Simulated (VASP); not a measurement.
Crystal: Bi.

```
Bi
1.0
     3.55798    0.00000    0.00000
    -1.77899    3.08130    0.00000
     0.00000    0.00000   11.62037
Bi
4
Direct
  0.00000 0.00000 0.00000
  0.00000 0.00000 0.50000
  0.33333 0.66667 0.25000
  0.66667 0.33333 0.75000
```

This isn't the form of Bi at room conditions, which is rhombohedral.

```yaml
Program: VASP 6.6.1
Task: relaxation of cell and atoms
Functional: PBE
Potentials_or_basis: VASP PAW PBE potentials, release 64 (Bi_d)
Cutoff: 600 eV
k_mesh: 10 × 10 × 3
Occupations: fermi-dirac, width 0.1 eV
Spin: no spin polarisation
```

At the start: pressure -0.3 GPa; volume 31.85 Å³/atom.

Where does the relaxation end?

Over 5 steps the energy falls by 2.1 meV/atom and the volume is 31.70 Å³/atom (-0.5 %); space group P6_3/mmc (No. 194, to 0.1 Å) before and after.

Step by step:
| step | energy change (eV) | largest force (eV/Å) | pressure (GPa) | volume (Å³) |
| --- | --- | --- | --- | --- |
| 1 | 0.0000 | 0.0000 | -0.26 | 127.40 |
| 2 | -0.0061 | 0.0000 | 0.13 | 126.46 |
| 3 | -0.0069 | 0.0000 | 0.35 | 126.01 |
| 4 | -0.0083 | 0.0000 | -0.07 | 127.01 |
| 5 | -0.0083 | 0.0000 | 0.00 | 126.82 |

Final structure:
```xyz
4
Lattice="3.5246 0.0000 0.0000 -1.7623 3.0524 0.0000 0.0000 0.0000 11.7873" Properties=species:S:1:pos:R:3 pbc="T T T"
Bi    0.0000    0.0000    0.0000
Bi    0.0000    0.0000    5.8936
Bi    0.0000    2.0349    2.9468
Bi    1.7623    1.0175    8.8405
```

The PBE cell relaxation behind this (4 atoms in its input) took 5 min of wall time on one MPI rank of Intel Xeon 8481C. Command: `mpirun -np 1 vasp_std > vasp.out`. The host was shared, so the time is rough.
